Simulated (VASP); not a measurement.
# TiB2 (P4_2/mmc) in VASP: single point with PBE

Aim: the single point of TiB2 with PBE.

Program: VASP 6.6.1. These are calculated values, not measurements. Logs are shortened: lines on timing, memory, paths and dates and some standing lists are left out, and cuts for length are marked.

### 1 The cell of the first run

The structure is tetragonal, space group P4_2/mmc (No. 131). The conventional cell has a = 3.161 Å, b = 3.161 Å, c = 6.379 Å, α = 90.00°, β = 90.00°, γ = 90.00°. Ti (site symmetry -4m2) has 16 B at 2.38 to 3.27 Å and 6 Ti at 3.16 to 3.19 Å within 3.3 Å. B (site symmetry m2m) has 2 B at 1.55 to 1.61 Å within 2.1 Å.

The cell was generated, and may not be a known phase.

### 2 Single point, PBE

The input, INCAR:

```
SYSTEM = TiB2
PREC     = Accurate       ! precision mode
ENCUT    = 500            ! plane-wave cutoff, eV
EDIFF    = 1E-6           ! SCF threshold, eV
ISMEAR   = 0              ! smearing method
SIGMA    = 0.1            ! smearing width, eV
LREAL    = .FALSE.        ! projectors in reciprocal space
LASPH    = .TRUE.         ! aspherical terms in the spheres
NELM     = 120            ! most SCF steps
ALGO     = Normal         ! electronic algorithm
ISIF     = 2              ! what is computed and relaxed
LWAVE    = .FALSE.        ! write WAVECAR
LCHARG   = .FALSE.        ! write CHGCAR
GGA      = PE             ! functional
NBANDS   = 27             ! bands
GGA_COMPAT= .FALSE.
```

The input, KPOINTS:

```
Automatic mesh
0
G
  6 6 4
  0 0 0
```

The input, POSCAR:

```
TiB2
1.0
    3.1611400875      0.0000000000      0.0000000000
    0.0000000000      3.1611400875      0.0000000000
    0.0000000000      0.0000000000      6.3786487842
Ti B
2 4
Direct
    0.5000000000      0.5000000000      0.2500000000
    0.5000000000      0.5000000000      0.7500000000
    0.7458414843      0.0000000000      0.0000000000
    0.2541585157      0.0000000000      0.0000000000
    0.0000000000      0.2541585157      0.5000000000
    0.0000000000      0.7458414843      0.5000000000
```

Potentials or basis: VASP PAW PBE potentials, release 64 (Ti_sv, B).

On the command line:

```console
cat potpaw_PBE.64/Ti_sv/POTCAR potpaw_PBE.64/B/POTCAR > POTCAR
mpirun -np 1 vasp_std > vasp.out
```

OUTCAR:

```text
SYSTEM = TiB2
   PREC = Accurate
   ENCUT = 500
   EDIFF = 1E-6
   ISMEAR = 0
   LREAL = .FALSE.
   LASPH = .TRUE.
   NELM = 120
   ISIF = 2
   GGA = PE

 ion  position               nearest neighbor table
   1  0.500  0.500  0.250-   3 2.38   4 2.38   5 2.38   6 2.38   3 2.38   4 2.38   5 2.38   6 2.38

   2  0.500  0.500  0.750-   3 2.38   4 2.38   5 2.38   6 2.38   3 2.38   4 2.38   5 2.38   6 2.38

   3  0.746  0.000  0.000-   4 1.55   4 1.61   2 2.38   1 2.38   1 2.38   2 2.38
   4  0.254  0.000  0.000-   3 1.55   3 1.61   1 2.38   1 2.38   2 2.38   2 2.38
   5  0.000  0.254  0.500-   6 1.55   6 1.61   1 2.38   2 2.38   1 2.38   2 2.38
   6  0.000  0.746  0.500-   5 1.55   5 1.61   2 2.38   1 2.38   1 2.38   2 2.38

  LATTYP: Found a simple tetragonal cell.
 ALAT       =     3.1611400875
 C/A-ratio  =     2.0178317340

  Lattice vectors:

 A1 = (   3.1611400875,   0.0000000000,   0.0000000000)
 A2 = (   0.0000000000,   3.1611400875,   0.0000000000)
 A3 = (   0.0000000000,   0.0000000000,   6.3786487842)

Analysis of symmetry for initial positions (statically):
=====================================================================
 Subroutine PRICEL returns:
 Original cell was already a primitive cell.

 Routine SETGRP: Setting up the symmetry group for a
 simple tetragonal supercell.

 Subroutine GETGRP returns: Found 16 space group operations
 (whereof  8 operations were pure point group operations)
 out of a pool of 16 trial point group operations.

The static configuration has the point symmetry D_2h.
 The point group associated with its full space group is D_4h.

Analysis of symmetry for dynamics (positions and initial velocities):
=====================================================================
 Subroutine PRICEL returns:
 Original cell was already a primitive cell.

 Routine SETGRP: Setting up the symmetry group for a
 simple tetragonal supercell.

 Subroutine GETGRP returns: Found 16 space group operations
 (whereof  8 operations were pure point group operations)
 out of a pool of 16 trial point group operations.

The dynamic configuration has the point symmetry D_2h.
 The point group associated with its full space group is D_4h.

 Subroutine INISYM returns: Found 16 space group operations
 (whereof  8 operations are pure point group operations),
 and found     1 'primitive' translations

----------------------------------------------------------------------------------------

[... 103 lines left out ...]
   NSW    =      0    number of steps for IOM
   IBRION =     -1    ionic relax: 0-MD 1-quasi-New 2-CG
   NFREE  =      0    steps in history (QN), initial steepest desc. (CG)
   ISIF   =      2    stress and relaxation
   ISYM   =      2    0-nonsym 1-usesym 2-fastsym
   POTIM  = 0.5000    time-step for ionic-motion
   TEBEG  =    0.0;   TEEND  =   0.0 temperature during run
   PSTRESS=    0.0 pullay stress
   NELECT =      36.0000    total number of electrons
   NUPDOWN=      -1.0000    fix difference up-down
   EMIN   =  10.00;   EMAX   =-10.00  energy-range for DOS
   EFERMI =   0.00;   METHOD = LEGACY
   ISMEAR =     0;   SIGMA  =   0.10  broadening in eV -4-tet -1-fermi 0-gaus
   EFERMI_NEDOS =   21; number of points for ismear=-14 and -15
   IALGO  =     38    algorithm
   IMIX   =      4    mixing-type and parameters
     AMIX     =   0.40;   BMIX     =  1.00
     AMIX_MAG =   1.60;   BMIX_MAG =  1.00
  volume/ion in A,a.u.               =      10.62        71.69
  Fermi-wavevector in a.u.,A,eV,Ry     =   1.353226  2.557226 24.915262  1.831220
  Thomas-Fermi vector in A             =   2.480499
   LORBIT       =      0    0 simple, 1 ext, 2 COOP (PROOUT), +10 PAW based schemes
   GGA     = PE    functional components
   LHFCALC =     F    Hartree Fock is set to
   AEXX    =    0.0000 exact exchange contribution
   IVDW    =     0    specifies the selected vdW correction
   LEPSILON=     F    determine dielectric tensor
   LRPA    =     F    only Hartree local field effects (RPA)
 non-spin polarized calculation
 Gauss-broadening in eV      SIGMA  =   0.10
  energy-cutoff  :      500.00
  volume of cell :       63.74
 maximum number of plane-waves:      1640
 NGX is ok and might be reduce to    24

 number of electron      35.9999992 magnetization

 Free energy of the ion-electron system (eV)
  ---------------------------------------------------
  ext. energy  EPLUGINS =         0.00000000
  ---------------------------------------------------
  free energy    TOTEN  =       -43.15369120 eV

  energy without entropy =      -43.13846513  energy(sigma->0) =      -43.14607816

 E-fermi :   7.1107     XC(G=0): -11.5782

 val. band max:        7.0576513157   @ k =   0.5000   0.0000   0.2500
 cond. band min:       7.1194758556   @ k =   0.5000   0.3333   0.5000
 fundamental gap:      0.0618245399
 Fermi energy:         7.1106903161

 k-point     1 :       0.0000    0.0000    0.0000
  band No.  band energies     occupation
      1     -49.7640      2.00000
      2     -49.7494      2.00000
      3     -26.0490      2.00000
      4     -25.9897      2.00000
      5     -25.9897      2.00000
      6     -25.9721      2.00000
[... 709 lines left out ...]
     26      11.4468      0.00000
     27      11.7741      0.00000

 [... further k-points ...]

------------------------ aborting loop because EDIFF is reached ----------------------------------------

  FORCE on cell =-STRESS in cart. coord.  units (eV):
  Direction    XX          YY          ZZ          XY          YZ          ZX
  --------------------------------------------------------------------------------------
  -------------------------------------------------------------------------------------
  Total       -0.0195798     -0.0195798      0.0068905      0.0000000      0.0000000      0.0000000
  in kB       -0.4921553     -0.4921553      0.1732000      0.0000000      0.0000000      0.0000000
  external PRESSURE =      -0.2703702 kB  Pullay stress =       0.0000000 kB

 VOLUME and BASIS-vectors are now :
 -----------------------------------------------------------------------------
  energy-cutoff  :      500.00
  volume of cell :       63.74
      direct lattice vectors                 reciprocal lattice vectors
     3.161140088  0.000000000  0.000000000     0.316341564  0.000000000  0.000000000
     0.000000000  3.161140088  0.000000000     0.000000000  0.316341564  0.000000000
     0.000000000  0.000000000  6.378648784     0.000000000  0.000000000  0.156773015

 POSITION                                       TOTAL-FORCE (eV/Angst)
 -----------------------------------------------------------------------------------
      1.58057      1.58057      1.59466         0.000000      0.000000      0.000000
      1.58057      1.58057      4.78399         0.000000      0.000000     -0.000000
      2.35771      0.00000      0.00000         0.044727      0.000000     -0.000000
      0.80343      0.00000      0.00000        -0.044727     -0.000000     -0.000000
      0.00000      0.80343      3.18932         0.000000     -0.044727     -0.000000
      0.00000      2.35771      3.18932         0.000000      0.044727     -0.000000
 -----------------------------------------------------------------------------------
    total drift:                                0.000000     -0.000000     -0.000000

  FREE ENERGIE OF THE ION-ELECTRON SYSTEM (eV)
  ---------------------------------------------------
  free  energy   TOTEN  =       -43.1536911994 eV

  energy  without entropy=      -43.1384651282  energy(sigma->0) =      -43.14607816
```

stdout:

```text
POSCAR found type information on POSCAR TiB
 POSCAR found :  2 types and       6 ions
 scaLAPACK will be used
 LDA part: xc-table for (Slater+PW92), standard interpolation
 POSCAR, INCAR and KPOINTS ok, starting setup
 FFT: planning ... GRIDC
 FFT: planning ... GRID_SOFT
 FFT: planning ... GRID
 WAVECAR not read
 entering main loop
```

Wall time 41 s (1 thread of Intel Xeon 8481C, shared host); peak memory 0.19 GiB.

What came out:

```
Free energy            : -43.1537 eV
Pressure               : 0.0 GPa
Largest force          : 0.045 eV/Å
Band gap on the k mesh : zero (bands 18 and 19 overlap by 1.76 eV)
```

Forces on the atoms (eV/Å):
```
Ti   0.000  0.000  0.000
Ti   0.000  0.000  0.000
B    0.045  0.000  0.000
B   -0.045  0.000  0.000
B    0.000 -0.045  0.000
B    0.000  0.045  0.000
```

The gap in the log of VASP goes by the Fermi energy; the results here count the filled bands.